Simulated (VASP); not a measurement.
SrLi16Nb15O47 (a cell with a defect): single point with PBE

SrLi16Nb15O47 (a cell with a defect):

```
Li Sr Nb O
1.0
     5.18990    2.99639    9.34445
    -5.18990    2.99639    9.34445
     0.00000   -5.99278    9.34445
Li Sr Nb O
16 1 15 47
Direct
  0.35752 0.35484 0.36501
  0.09684 0.10334 0.11932
  0.36275 0.35652 0.88956
  0.10564 0.10986 0.61584
  0.36138 0.86294 0.35686
  0.11181 0.60745 0.10756
  0.35923 0.85364 0.85432
  0.07354 0.63610 0.59876
  0.86389 0.35617 0.36011
  0.60631 0.10608 0.11839
  0.85989 0.35566 0.86402
  0.61147 0.10245 0.60971
  0.86373 0.85585 0.35700
  0.61482 0.61182 0.09881
  0.86206 0.85868 0.86170
  0.60404 0.60195 0.60730
  0.48583 0.48783 0.50445
  0.24663 0.24741 0.25530
  0.49687 0.49904 0.99948
  0.24290 0.23433 0.76714
  0.50460 0.99217 0.49916
  0.25021 0.74914 0.24192
  0.51136 0.00054 0.99557
  0.25038 0.75216 0.74784
  0.99826 0.49814 0.50315
  0.74791 0.24470 0.24694
  0.99870 0.50621 0.99410
  0.75024 0.24929 0.75366
  0.99753 0.99411 0.51297
  0.75291 0.74255 0.24995
  0.99495 0.99473 0.00584
  0.74481 0.75119 0.75108
  0.14054 0.32137 0.44644
  0.32018 0.44334 0.14014
  0.44035 0.14288 0.32787
  0.19260 0.07005 0.39293
  0.39394 0.18781 0.07951
  0.07518 0.38734 0.18955
  0.15579 0.33266 0.92078
  0.44296 0.14766 0.82444
  0.20404 0.05411 0.89078
  0.39752 0.22367 0.57136
  0.07440 0.38954 0.69649
  0.13225 0.82404 0.44881
  0.32281 0.94410 0.13991
  0.43984 0.69284 0.27139
  0.20289 0.56833 0.39907
  0.37765 0.69719 0.06386
  0.06571 0.89880 0.19515
  0.13570 0.81806 0.94962
  0.31845 0.95050 0.64500
  0.44616 0.63703 0.81886
  0.20090 0.56993 0.88254
  0.38050 0.71333 0.56677
  0.06452 0.89456 0.69846
  0.69793 0.27252 0.43436
  0.82873 0.44381 0.12661
  0.94381 0.14105 0.32377
  0.69619 0.06393 0.37919
  0.90229 0.19410 0.06551
  0.56525 0.39712 0.20287
  0.64312 0.31656 0.95377
  0.82118 0.44468 0.64192
  0.94603 0.14085 0.82445
  0.69773 0.06483 0.89374
  0.89084 0.19648 0.57464
  0.56621 0.38174 0.71815
  0.63332 0.81543 0.44841
  0.81708 0.94381 0.14407
  0.94858 0.64044 0.32179
  0.70957 0.56479 0.38394
  0.89553 0.69232 0.06534
  0.57461 0.88774 0.19375
  0.64060 0.82201 0.94160
  0.81706 0.94464 0.64372
  0.94481 0.64394 0.81437
  0.68977 0.57434 0.89259
  0.88712 0.69621 0.57122
  0.56860 0.89752 0.69172
```

```
Program             : VASP 6.6.1
Task                : single point
Functional          : PBE
Potentials or basis : VASP PAW PBE potentials, release 64 (Li_sv, Sr_sv, Nb_sv, O)
Cutoff              : 520 eV
k mesh              : 1 × 1 × 1
Occupations         : gaussian, width 0.01 eV
Spin                : collinear spin
Fixed moment        : 2 μB
```

| Quantity | Value |
| --- | --- |
| Largest force | 0.069 eV/Å |
| Net moment | 2.00 μB per cell |
| Site moments | Li -0.00, +0.00 (each value once); Sr +0.03; Nb -0.00, +0.00, -0.02, -0.01 (each value once); O +0.00, +0.01, +0.02, +0.31, +0.45, -0.00, +0.44, +0.33, +0.03 (each value once) μB |
| Valence electrons inside the program's atomic spheres | Li 2.06, 2.07, 2.08, 2.05 (each value once); Sr 8.06; Nb 10.45, 10.59, 10.48, 10.49, 10.38, 10.47, 10.42, 10.46, 10.44 (each value once); O 5.07, 5.06, 5.08, 5.04, 5.02, 5.05, 4.98, 4.96 (each value once) |

Forces in eV/Å, atoms in the order of the input:
```
Li   0.001 -0.002  0.001
Li   0.002 -0.008 -0.013
Li   0.003  0.007 -0.015
Li  -0.001  0.007  0.000
Li  -0.004 -0.007 -0.002
Li  -0.003 -0.001 -0.002
Li  -0.007 -0.004 -0.009
Li   0.019  0.004  0.000
Li   0.007  0.001  0.001
Li  -0.005  0.005 -0.009
Li   0.003 -0.002 -0.008
Li   0.003 -0.011 -0.007
Li   0.000  0.002 -0.006
Li   0.008  0.008 -0.009
Li  -0.007  0.003 -0.007
Li   0.000 -0.003 -0.005
Sr  -0.022 -0.050 -0.038
Nb  -0.004  0.003  0.015
Nb  -0.013  0.015  0.035
Nb  -0.032  0.010  0.060
Nb  -0.019  0.001  0.034
Nb  -0.004  0.000  0.025
Nb  -0.004 -0.030  0.012
Nb  -0.037 -0.025  0.049
Nb   0.005 -0.004  0.049
Nb   0.010 -0.017  0.030
Nb   0.008  0.018  0.036
Nb   0.025 -0.020  0.028
Nb  -0.015  0.016  0.030
Nb  -0.019  0.045  0.049
Nb   0.006  0.009  0.043
Nb   0.004  0.011  0.033
O   -0.008  0.005 -0.006
O    0.008  0.008 -0.002
O    0.007 -0.015  0.001
O   -0.004 -0.007 -0.003
O    0.014 -0.013 -0.001
O    0.004  0.002 -0.007
O   -0.002  0.027 -0.014
O   -0.002 -0.003 -0.012
O    0.006 -0.032 -0.030
O    0.005  0.000 -0.004
O    0.003  0.011 -0.013
O    0.006  0.011 -0.012
O    0.006  0.013 -0.007
O   -0.042  0.033 -0.010
O   -0.008 -0.005 -0.010
O    0.012 -0.007 -0.018
O    0.003  0.015 -0.013
O    0.000  0.016 -0.005
O    0.020 -0.002 -0.005
O   -0.003 -0.011 -0.007
O   -0.018 -0.011 -0.003
O    0.001  0.018  0.003
O    0.010  0.010 -0.013
O    0.054  0.025 -0.015
O    0.002 -0.014 -0.016
O    0.000 -0.016 -0.004
O   -0.016  0.001 -0.009
O    0.012  0.000 -0.015
O    0.004  0.004 -0.014
O   -0.010  0.005  0.001
O    0.004 -0.006 -0.006
O   -0.006 -0.001 -0.008
O   -0.012  0.007 -0.004
O    0.009  0.004 -0.010
O    0.002 -0.004  0.017
O    0.018  0.012 -0.015
O    0.011 -0.020 -0.004
O   -0.010  0.000 -0.016
O    0.018 -0.017 -0.001
O    0.012 -0.012 -0.011
O    0.000  0.015 -0.007
O   -0.003  0.017 -0.006
O    0.004 -0.013 -0.014
O   -0.004 -0.016 -0.011
O   -0.013 -0.019 -0.013
O    0.006 -0.007 -0.018
O   -0.005  0.010 -0.011
```

It took 14 min on 4 MPI ranks on AMD EPYC 7R43 64-Core Processor (Zen 3), on a shared host, peak memory 0.5 GiB a rank.

Caveat: the k points lie up to 0.73 Å⁻¹ apart; the cell carries a net charge on a neutralising background, which shifts energy and pressure; the total moment is fixed, so each spin has its own Fermi level.
